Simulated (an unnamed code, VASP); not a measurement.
MoH6 in VASP and in the unnamed code

```
H Mo
1.0
    -2.49000    2.49000    2.49000
     2.49000   -2.49000    2.49000
     2.49000    2.49000   -2.49000
H Mo
6 1
Direct
  0.25000 0.75000 0.50000
  0.25000 0.50000 0.75000
  0.50000 0.25000 0.75000
  0.75000 0.25000 0.50000
  0.50000 0.75000 0.25000
  0.75000 0.50000 0.25000
  0.00000 0.00000 0.00000
```

Alike in both runs: task relaxation of cell and atoms; functional PBE; k mesh 3 × 3 × 3; occupations gaussian, width 0.15 eV; no spin polarisation.

|  | VASP | unnamed code |
| --- | --- | --- |
| version | VASP 6.6.1 | unnamed code |
| potentials or method | VASP PAW PBE potentials, release 64 (H, Mo_sv), cutoff 500 eV | scalar-relativistic, plane waves, PAW |
| valence electrons in the cell | 20 | 20 |

The unnamed code gave:

```
gap on the k mesh at the Fermi level, each at its own relaxed structure (eV) : none
relaxed volume (Å³/atom)                                                     : 4.41
relaxed cell length with the largest relative difference (Å)                 : 3.423
```

Problem. Which values does VASP return?

Solution. gap on the k mesh at the Fermi level, each at its own relaxed structure (eV): none; relaxed volume (Å³/atom): 4.42; relaxed cell length with the largest relative difference (Å): 3.426.

A gap of «none» marks a metal or a gap that the smearing closes.

The k mesh is coarse, so the values compare programs but aren't converged. Noted on VASP's run: the volume moved by over 15 %.

Run times:

- unnamed code: 4.6 s of wall time on 1 thread of an Intel Xeon at 2.7 GHz, started by `dft run input.yaml --threads 1 --pin off --max-ram 2560MiB --backend cpu --events-out ev --progress --plain --runs-dir out`.

Each run was timed once on a host shared with other jobs, which can slow it. The unnamed code's time covers its whole relaxation, of 7 steps. The unnamed code was a development build.
